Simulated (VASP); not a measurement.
# Hf4Si3O16 (a cell with a defect) in VASP: notebook

The runs below take Hf4Si3O16 (a cell with a defect) through single point, with r2SCAN, PBE.

Program: VASP 6.6.1. These are calculated values, not measurements. Logs are shortened: lines on timing, memory, paths and dates and some standing lists are left out, and cuts for length are marked.

**1. The cell of the first run**

The cell holds a defect, 23 atoms: a = 6.647 Å, b = 6.647 Å, c = 6.015 Å, α = 90.00°, β = 90.00°, γ = 90.00°.

**2. Single point, r2SCAN**

POSCAR

```
Hf4Si3O16
1.0
    6.6465279248      0.0000000000      0.0000000000
    0.0000000000      6.6465279248      0.0000000000
    0.0000000000      0.0000000000      6.0147349639
Hf Si O
4 3 16
Direct
   -0.0010190809      0.0004500858     -0.0010836996
    0.4987699835      0.5007964777      0.4988842433
   -0.0010081451      0.4996100720      0.2616486300
    0.5000902157      0.0005074945      0.7362149830
   -0.0010095893      0.5002181441      0.7606932530
    0.4992423153      0.0005598494      0.2371307281
   -0.0002310825     -0.0000800496      0.4989275042
    0.0005957081      0.8187847340      0.3188491537
    0.4929819095      0.3015455482      0.7896266262
    0.1805593838      0.5048065397      0.5797849799
    0.6869348651      0.0012845782      0.0636562883
    0.3118528386      0.0006679258      0.0633467757
    0.8179764271      0.4965588921      0.5797431002
   -0.0008019992      0.1816893643      0.3197398202
    0.5067249761      0.7002762476      0.7904237863
    0.2992815540      0.4929835840      0.2074537972
    0.8181511587      0.0006682217      0.6781884674
   -0.0012438976      0.6874751927      0.9345314679
    0.5026805971      0.1814729121      0.4181838627
   -0.0014655431      0.3123515790      0.9340345275
    0.4949466221      0.8188779283      0.4179183706
    0.1810643827     -0.0012815004      0.6788929795
    0.6979948458      0.5062774245      0.2081719709
```

INCAR.step1

```
SYSTEM = Hf4Si3O16
PREC = Accurate ; ENCUT = 580
ISMEAR = -1 ; SIGMA = 0.01
LREAL = .False. ; LASPH = .True.
NELM = 120 ; NELECT = 150.0
NBANDS = 91 ; GGA = PE
ALGO = Normal ; EDIFF = 1E-5
LWAVE = .True. ; LCHARG = .False.
GGA_COMPAT = .False.
```

INCAR.step2

```
SYSTEM = Hf4Si3O16
PREC = Accurate ; ENCUT = 580
EDIFF = 1E-6 ; ISMEAR = -1
SIGMA = 0.01 ; LREAL = .False.
LASPH = .True. ; NELM = 120
ALGO = Normal ; ISIF = 2
LWAVE = .False. ; LCHARG = .True.
METAGGA = R2SCAN ; LMIXTAU = .True.
LELF = .True. ; LVHAR = .True.
NELECT = 150.0 ; NBANDS = 91
ISTART = 1 ; GGA_COMPAT = .False.
```

KPOINTS

```
Automatic mesh
0
Gamma
  1 1 1
  0.25 0.25 0.25
```

Potentials or basis: VASP PAW PBE potentials, release 64 (Hf_pv, Si, O).

Run with:

```
$ cat potpaw_PBE.64/Hf_pv/POTCAR potpaw_PBE.64/Si/POTCAR potpaw_PBE.64/O/POTCAR > POTCAR
$ cp INCAR.step1 INCAR
$ mpirun -np 1 vasp_std > vasp.out
$ cp INCAR.step2 INCAR
$ mpirun -np 1 vasp_std > vasp.out
```

OUTCAR:

```text
SYSTEM = Hf4Si3O16
   PREC = Accurate
   ENCUT = 580
   EDIFF = 1E-6
   ISMEAR = -1
   LREAL = .False.
   LASPH = .True.
   NELM = 120
   ISIF = 2
   METAGGA = R2SCAN
   NELECT = 150.0
   ISTART = 1

 ion  position               nearest neighbor table
   1  0.999  0.000  0.999-  20 2.11  11 2.11  12 2.12  18 2.12   8 2.27  17 2.27  22 2.27  14 2.27
                             7 3.01   7 3.01   4 3.67   3 3.67   3 3.68   4 3.69
   2  0.499  0.501  0.499-  21 2.17  10 2.17  13 2.18  19 2.18  23 2.19   9 2.19  16 2.20  15 2.20
                             4 3.62   3 3.62   3 3.62   4 3.62
   3  0.999  0.500  0.262-  16 2.02  23 2.03  14 2.14   8 2.15  13 2.26  10 2.26  18 2.33  20 2.33
                             5 3.00   5 3.01   2 3.62   2 3.62   1 3.67   1 3.68
   4  0.500  0.001  0.736-  15 2.02   9 2.03  17 2.14  22 2.15  19 2.26  21 2.26  11 2.33  12 2.33
                             6 3.00   6 3.01   2 3.62   2 3.62   1 3.67   1 3.69
   5  0.999  0.500  0.761-  13 1.62  10 1.63  18 1.63  20 1.63   3 3.00   3 3.01
   6  0.499  0.001  0.237-  19 1.62  21 1.63  12 1.63  11 1.63   4 3.00   4 3.01
   7  1.000  1.000  0.499-  17 1.62  14 1.62   8 1.62  22 1.62   1 3.01   1 3.01
   8  0.001  0.819  0.319-   7 1.62   3 2.15   1 2.27
   9  0.493  0.302  0.790-   4 2.03   2 2.19
  10  0.181  0.505  0.580-   5 1.63   2 2.17   3 2.26
  11  0.687  0.001  0.064-   6 1.63   1 2.11   4 2.33
  12  0.312  0.001  0.063-   6 1.63   1 2.12   4 2.33
  13  0.818  0.497  0.580-   5 1.62   2 2.18   3 2.26
  14  0.999  0.182  0.320-   7 1.62   3 2.14   1 2.27
  15  0.507  0.700  0.790-   4 2.02   2 2.20
  16  0.299  0.493  0.207-   3 2.02   2 2.20
  17  0.818  0.001  0.678-   7 1.62   4 2.14   1 2.27
  18  0.999  0.687  0.935-   5 1.63   1 2.12   3 2.33
  19  0.503  0.181  0.418-   6 1.62   2 2.18   4 2.26
  20  0.999  0.312  0.934-   5 1.63   1 2.11   3 2.33
  21  0.495  0.819  0.418-   6 1.63   2 2.17   4 2.26
  22  0.181  0.999  0.679-   7 1.62   4 2.15   1 2.27
  23  0.698  0.506  0.208-   3 2.03   2 2.19

  LATTYP: Found a simple tetragonal cell.
 ALAT       =     6.6465279248
 C/A-ratio  =     0.9049439094

  Lattice vectors:

 A1 = (   6.6465279248,   0.0000000000,   0.0000000000)
 A2 = (   0.0000000000,   6.6465279248,   0.0000000000)
 A3 = (   0.0000000000,   0.0000000000,   6.0147349639)

Analysis of symmetry for initial positions (statically):
=====================================================================
 Subroutine PRICEL returns:
 Original cell was already a primitive cell.

 Routine SETGRP: Setting up the symmetry group for a
 simple tetragonal supercell.

 Subroutine GETGRP returns: Found  1 space group operations
 (whereof  1 operations were pure point group operations)
 out of a pool of 16 trial point group operations.

The static configuration has the point symmetry C_1 .

Analysis of symmetry for dynamics (positions and initial velocities):
=====================================================================
 Subroutine PRICEL returns:
 Original cell was already a primitive cell.

 Routine SETGRP: Setting up the symmetry group for a
 simple tetragonal supercell.

 Subroutine GETGRP returns: Found  1 space group operations
 (whereof  1 operations were pure point group operations)
 out of a pool of 16 trial point group operations.

The dynamic configuration has the point symmetry C_1 .

 Subroutine INISYM returns: Found  1 space group operations
 (whereof  1 operations are pure point group operations),
 and found     1 'primitive' translations

----------------------------------------------------------------------------------------

                                     Primitive cell

  volume of cell :     265.7089

  direct lattice vectors                    reciprocal lattice vectors
     6.646527925  0.000000000  0.000000000     0.150454495  0.000000000  0.000000000
     0.000000000  6.646527925  0.000000000     0.000000000  0.150454495  0.000000000
     0.000000000  0.000000000  6.014734964     0.000000000  0.000000000  0.166258365

  length of vectors
     6.646527925  6.646527925  6.014734964     0.150454495  0.150454495  0.166258365

  position of ions in fractional coordinates (direct lattice)
     0.998980919  0.000450086  0.998916300
     0.498769983  0.500796478  0.498884243
     0.998991855  0.499610072  0.261648630
     0.500090216  0.000507494  0.736214983
     0.998990411  0.500218144  0.760693253
     0.499242315  0.000559849  0.237130728
[... 15 lines left out ...]
     0.181064383  0.998718500  0.678892979
     0.697994846  0.506277424  0.208171971

  ion indices of the primitive-cell ions
   primitive index   ion index
                 1           1
                 2           2
                 3           3
                 4           4
                 5           5
                 6           6
[... 15 lines left out ...]
                22          22
                23          23

----------------------------------------------------------------------------------------

 KPOINTS: Automatic mesh

Automatic generation of k-mesh.
 Grid dimensions read from file:
 generate k-points for:    1    1    1

 Generating k-lattice:

  Cartesian coordinates                     Fractional coordinates (reciprocal lattice)
     0.150454495  0.000000000  0.000000000     1.000000000  0.000000000  0.000000000
     0.000000000  0.150454495  0.000000000     0.000000000  1.000000000  0.000000000
     0.000000000  0.000000000  0.166258365     0.000000000  0.000000000  1.000000000

  Length of vectors
     0.150454495  0.150454495  0.166258365

  Shift w.r.t. Gamma in fractional coordinates (k-lattice)
     0.250000000  0.250000000  0.250000000

 Subroutine IBZKPT returns following result:
 ===========================================

 Found      4 irreducible k-points:

 Following reciprocal coordinates:
            Coordinates               Weight
  0.250000  0.250000  0.250000      2.000000
 -0.250000  0.250000  0.250000      2.000000
 -0.250000 -0.250000  0.250000      2.000000
  0.250000 -0.250000  0.250000      2.000000
   k-points           NKPTS =      4   k-points in BZ     NKDIM =      4   number of bands    NBANDS=     91
   number of dos      NEDOS =    301   number of ions     NIONS =     23
   total plane-waves  NPLWV = 139968
   dimension x,y,z NGX =    54 NGY =   54 NGZ =   48
   dimension x,y,z NGXF=   108 NGYF=  108 NGZF=   96
   ions per type =               4   3  16
   NGX,Y,Z   is equivalent  to a cutoff of  13.51, 13.51, 13.27 a.u.
   NGXF,Y,Z  is equivalent  to a cutoff of  27.01, 27.01, 26.53 a.u.
 SYSTEM =  Hf4Si3O16
   PREC   = accura    normal or accurate (medium, high low for compatibility)
   ISTART =      1    job   : 0-new  1-cont  2-samecut
   ICHARG =      0    charge: 1-file 2-atom 10-const
   ISPIN  =      1    spin polarized calculation?
   LNONCOLLINEAR =      F non collinear calculations
   LSORBIT =      F    spin-orbit coupling
   LASPH  =      T    aspherical Exc in radial PAW
   ENCUT  =  580.0 eV  42.63 Ry    6.53 a.u.  13.05 13.05 11.81*2*pi/ulx,y,z
   NELM   =    120;   NELMIN=  2; NELMDL=  0     # of ELM steps
   EDIFF  = 0.1E-05   stopping-criterion for ELM
   LREAL  =      F    real-space projection
   EDIFFG = 0.1E-04   stopping-criterion for IOM
   NSW    =      0    number of steps for IOM
   IBRION =     -1    ionic relax: 0-MD 1-quasi-New 2-CG
   NFREE  =      0    steps in history (QN), initial steepest desc. (CG)
   ISIF   =      2    stress and relaxation
   ISYM   =      2    0-nonsym 1-usesym 2-fastsym
   POTIM  = 0.5000    time-step for ionic-motion
   TEBEG  =    0.0;   TEEND  =   0.0 temperature during run
   PSTRESS=    0.0 pullay stress
   NELECT =     150.0000    total number of electrons
   NUPDOWN=      -1.0000    fix difference up-down
   EMIN   =  10.00;   EMAX   =-10.00  energy-range for DOS
   EFERMI =   0.00;   METHOD = LEGACY
   ISMEAR =    -1;   SIGMA  =   0.01  broadening in eV -4-tet -1-fermi 0-gaus
   EFERMI_NEDOS =   21; number of points for ismear=-14 and -15
   IALGO  =     38    algorithm
   IMIX   =      4    mixing-type and parameters
     AMIX     =   0.40;   BMIX     =  1.00
     AMIX_MAG =   1.60;   BMIX_MAG =  1.00
  volume/ion in A,a.u.               =      11.55        77.96
  Fermi-wavevector in a.u.,A,eV,Ry     =   1.353017  2.556831 24.907567  1.830655
  Thomas-Fermi vector in A             =   2.480307
   LORBIT       =      0    0 simple, 1 ext, 2 COOP (PROOUT), +10 PAW based schemes
   METAGGA = R2SCAN    functional components
   LHFCALC =     F    Hartree Fock is set to
   AEXX    =    0.0000 exact exchange contribution
   IVDW    =     0    specifies the selected vdW correction
   LEPSILON=     F    determine dielectric tensor
   LRPA    =     F    only Hartree local field effects (RPA)
 non-spin polarized calculation
  energy-cutoff  :      580.00
  volume of cell :      265.71
 maximum number of plane-waves:      8436
 NGX is ok and might be reduce to    54
   NGX = 27   NGY = 27   NGZ = 23

 number of electron     150.0000011 magnetization

 Free energy of the ion-electron system (eV)
  ---------------------------------------------------
  ext. energy  EPLUGINS =         0.00000000
  ---------------------------------------------------
  free energy    TOTEN  =      -364.91558163 eV

  energy without entropy =     -364.91557240  energy(sigma->0) =     -364.91557702

 E-fermi :   2.4729     XC(G=0): -11.3804

 val. band max:        2.3713224171   @ k =  -0.2500   0.2500   0.2500
 cond. band min:       2.5749372739   @ k =  -0.2500   0.2500   0.2500
 fundamental gap:      0.2036148568
 Fermi energy:         2.4728687755

 k-point     1 :       0.2500    0.2500    0.2500
  band No.  band energies     occupation
      1     -29.1430      2.00000
      2     -29.0958      2.00000
      3     -29.0947      2.00000
      4     -28.2487      2.00000
      5     -28.2475      2.00000
      6     -28.2170      2.00000
[... 79 lines left out ...]
     86       9.4066      0.00000
     87       9.5739      0.00000

 k-point     2 :      -0.2500    0.2500    0.2500
  band No.  band energies     occupation
      1     -29.1430      2.00000
      2     -29.0960      2.00000
      3     -29.0945      2.00000
      4     -28.2482      2.00000
      5     -28.2478      2.00000
      6     -28.2172      2.00000
[... 79 lines left out ...]
     86       9.4184      0.00000
     87       9.5729      0.00000

 k-point     3 :      -0.2500   -0.2500    0.2500
  band No.  band energies     occupation
      1     -29.1430      2.00000
      2     -29.0958      2.00000
      3     -29.0947      2.00000
      4     -28.2486      2.00000
      5     -28.2475      2.00000
      6     -28.2170      2.00000
[... 79 lines left out ...]
     86       9.4053      0.00000
     87       9.5776      0.00000

 k-point     4 :       0.2500   -0.2500    0.2500
  band No.  band energies     occupation
      1     -29.1430      2.00000
      2     -29.0960      2.00000
      3     -29.0945      2.00000
      4     -28.2482      2.00000
      5     -28.2478      2.00000
      6     -28.2172      2.00000
[... 79 lines left out ...]
     86       9.4202      0.00000
     87       9.5761      0.00000
 [bands above 87 left out]

------------------------ aborting loop because EDIFF is reached ----------------------------------------

  FORCE on cell =-STRESS in cart. coord.  units (eV):
  Direction    XX          YY          ZZ          XY          YZ          ZX
  --------------------------------------------------------------------------------------
  -------------------------------------------------------------------------------------
  Total        8.8728992      8.8822354      9.5425485      0.1489463      0.0341568     -0.0051003
  in kB       53.5019941     53.5582894     57.5398590      0.8981195      0.2059593     -0.0307541
  external PRESSURE =      54.8667142 kB  Pullay stress =       0.0000000 kB

 VOLUME and BASIS-vectors are now :
 -----------------------------------------------------------------------------
  energy-cutoff  :      580.00
  volume of cell :      265.71
      direct lattice vectors                 reciprocal lattice vectors
     6.646527925  0.000000000  0.000000000     0.150454495  0.000000000  0.000000000
     0.000000000  6.646527925  0.000000000     0.000000000  0.150454495  0.000000000
     0.000000000  0.000000000  6.014734964     0.000000000  0.000000000  0.166258365

 POSITION                                       TOTAL-FORCE (eV/Angst)
 -----------------------------------------------------------------------------------
      6.63975      0.00299      6.00822         0.081404     -0.063426     -0.000587
      3.31509      3.32856      3.00066         0.035104     -0.041040      0.001354
      6.63983      3.32067      1.57375        -0.004976      0.070348      0.009221
      3.32386      0.00337      4.42814        -0.085292      0.008457     -0.011290
      6.63982      3.32471      4.57537         0.030200      0.016169      0.022577
      3.31823      0.00372      1.42628        -0.044645     -0.033945     -0.024084
[... 15 lines left out ...]
      1.20345      6.63801      4.08336        -0.114093      0.036742     -0.087184
      4.63924      3.36499      1.25210         0.187819     -0.094747      0.226601
 -----------------------------------------------------------------------------------
    total drift:                                0.000997     -0.001435     -0.000610

  FREE ENERGIE OF THE ION-ELECTRON SYSTEM (eV)
  ---------------------------------------------------
  free  energy   TOTEN  =      -364.9155816291 eV

  energy  without entropy=     -364.9155724014  energy(sigma->0) =     -364.91557702
```

It took 17 min on 1 thread of Intel Xeon 8481C, shared host; peak memory 0.45 GiB.

What came out:

* Free energy: -364.9156 eV
* Largest force: 0.310 eV/Å

Forces on the atoms (eV/Å):
```
Hf   0.081 -0.063 -0.001
Hf   0.035 -0.041  0.001
Hf  -0.005  0.070  0.009
Hf  -0.085  0.008 -0.011
Si   0.030  0.016  0.023
Si  -0.045 -0.034 -0.024
Si   0.053 -0.025 -0.002
O   -0.041  0.089  0.081
O    0.098 -0.186 -0.226
O   -0.148 -0.051  0.069
O   -0.047 -0.016  0.070
O    0.053 -0.008  0.070
O    0.086  0.025  0.001
O   -0.007 -0.092  0.054
O   -0.113  0.146 -0.249
O   -0.148  0.114  0.246
O    0.067 -0.004 -0.048
O    0.006 -0.034 -0.061
O   -0.014 -0.079 -0.003
O    0.011  0.068 -0.073
O    0.057  0.154 -0.065
O   -0.114  0.037 -0.087
O    0.188 -0.095  0.227
```

Caveat: the cell carries a net charge on a neutralising background, which shifts energy and pressure; the cell is charged against a uniform background, so pressure and absolute levels hang on convention; the PAW data sets were made with another functional, which shifts forces and pressure a little; spin-orbit coupling is left out, which moves the levels of the heavy elements.

**3. Single point, PBE, collinear spin**

INCAR

```
SYSTEM = Hf4Si3O16
PREC = Accurate ; ENCUT = 520
EDIFF = 1E-6 ; ISMEAR = 0
SIGMA = 0.01 ; LREAL = .False.
LASPH = .True. ; NELM = 200
ALGO = Normal ; ISIF = 2
LWAVE = .False. ; LCHARG = .False.
ISPIN = 2 ; MAGMOM = 0 -0.01 0 0 0 0 0 0 0.76 0.04 0.01 0.01 0.09 0 0.57 0.57 0 0.01 0.09 0.01 0.04 0 0.76
LORBIT = 11 ; NUPDOWN = 3.0
LMAXMIX = 4 ; GGA = PE
NELECT = 149.0 ; NBANDS = 95
GGA_COMPAT = .False.
```

KPOINTS is that of step 2.

POSCAR

```
Hf4Si3O16
1.0
    6.6465279200      0.0000000000      0.0000000000
    0.0000000000      6.6465279200      0.0000000000
    0.0000000000      0.0000000000      6.0147349600
Hf Si O
4 3 16
Direct
   -0.0010205683      0.0001116866      0.0006987566
    0.4987340150      0.5003287998      0.5006822306
    0.0115441850      0.5004888872      0.2498768746
    0.4988965360     -0.0126410464      0.7518655472
   -0.0014939586      0.4994226645      0.7532641810
    0.4996727047      0.0005119953      0.2483403582
    0.0000825263     -0.0008133794      0.5007387096
    0.0019251648      0.8177622617      0.3182145125
    0.5000121669      0.3003876991      0.7852841442
    0.1793624220      0.4976369435      0.5703209631
    0.6848962568     -0.0008142991      0.0692826901
    0.3151138937     -0.0009342898      0.0684443893
    0.8147856044      0.5022923399      0.5735080781
    0.0020594513      0.1823947865      0.3200565870
    0.4940913352      0.6838121700      0.7992829822
    0.3149451748      0.5050334815      0.2023656910
    0.8169454948     -0.0029306508      0.6815658575
    0.0001430488      0.6840470929      0.9328791862
    0.4970776066      0.1844639119      0.4276494627
   -0.0003664141      0.3140858404      0.9321104780
    0.5011691550      0.8197824021      0.4313433120
    0.1815622327     -0.0025313126      0.6833594518
    0.6984390346      0.4992812324      0.2157261853
```

Potentials or basis: VASP PAW PBE potentials, release 64 (Hf_pv, Si, O).

Run with:

```
$ cat potpaw_PBE.64/Hf_pv/POTCAR potpaw_PBE.64/Si/POTCAR potpaw_PBE.64/O/POTCAR > POTCAR
$ mpirun -np 1 vasp_std > vasp.out
```

Wall time 8.6 min (1 thread of Intel Xeon 8481C, shared host); peak memory 0.5 GiB.

Results (log left out):

| Quantity | Value |
| --- | --- |
| Free energy | -194.6984 eV |
| Largest force | 0.231 eV/Å |
| Net moment | 3.00 μB per cell |
| Site moments | Hf -0.00, -0.02, +0.02 (each value once); Si +0.01, -0.00 (each value once); O +0.00, +0.62, +0.04, +0.01, +0.02, +0.08, +0.49 (each value once) μB |
| Valence electrons inside the program's atomic spheres | Hf 8.22, 8.32, 8.34 (each value once); Si 1.68, 1.69 (each value once); O 5.17, 4.91, 5.15, 4.94 (each value once) |

Forces in eV/Å, atoms in the order of the input:
```
Hf   0.082 -0.065  0.001
Hf  -0.049  0.051  0.002
Hf  -0.223  0.022 -0.011
Hf  -0.043  0.213  0.002
Si  -0.058 -0.018 -0.034
Si   0.000  0.061  0.003
Si   0.031 -0.011  0.015
O   -0.005 -0.118 -0.120
O   -0.001 -0.046 -0.182
O    0.192  0.031 -0.123
O    0.129 -0.040 -0.131
O   -0.134 -0.030 -0.111
O   -0.056 -0.017 -0.122
O   -0.011  0.121 -0.147
O    0.053  0.002 -0.064
O    0.006 -0.052  0.065
O   -0.130  0.004  0.137
O    0.025  0.145  0.133
O    0.019  0.057  0.131
O    0.038 -0.116  0.141
O   -0.022 -0.195  0.123
O    0.103 -0.004  0.106
O    0.052  0.004  0.187
```

Caveat: the k points lie up to 0.52 Å⁻¹ apart; the cell carries a net charge on a neutralising background, which shifts energy and pressure; the cell is charged against a uniform background, so pressure and absolute levels hang on convention; spin-orbit coupling is left out, which moves the levels of the heavy elements; the total moment is fixed, so each spin has its own Fermi level and the state may be an excited one.
